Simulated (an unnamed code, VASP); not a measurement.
# TaSi2 in VASP and in the unnamed code

```
Ta Si
1.0
     4.80510    0.00000    0.00000
    -2.40255    4.16134    0.00000
     0.00000    0.00000    6.59887
Ta Si
3 6
Direct
  0.50000 0.00000 0.50000
  0.50000 0.50000 0.83333
  0.00000 0.50000 0.16667
  0.15652 0.31303 0.50000
  0.84108 0.15892 0.83333
  0.68216 0.84108 0.16667
  0.84108 0.68216 0.50000
  0.15892 0.84108 0.83333
  0.31784 0.15892 0.16667
```

Alike in both runs: task single point; functional PBE; k mesh 9 × 9 × 6; occupations gaussian, width 0.15 eV; no spin polarisation.

|  | VASP | unnamed code |
| --- | --- | --- |
| version | VASP 6.6.1 | unnamed code |
| potentials or method | VASP PAW PBE potentials, release 64 (Ta_pv, Si) | scalar-relativistic, plane waves, PAW |
| plane-wave cutoff (eV) | 520 | 420 |
| valence electrons in the cell | 57 | 63 |

```tsv
	VASP	unnamed code	unnamed code less VASP
gap on the k mesh at the Fermi level (eV)	none	none	-
pressure (GPa)	0.1	0.0	-0.09
traceless stress, the component that is largest in VASP (GPa)	-0.06	-0.06	0.000
rms of the force components (eV/Å)	0.037	0.038	+0.0013
```

Atom by atom the forces differ by 0.002 eV/Å (rms over components). A gap of «none» marks a metal or a gap that the smearing closes. VASP's potentials hold 57 valence electrons a cell and the unnamed code's 63, so a difference there can come from the potentials and not from the codes.

Spin-orbit coupling is off throughout.
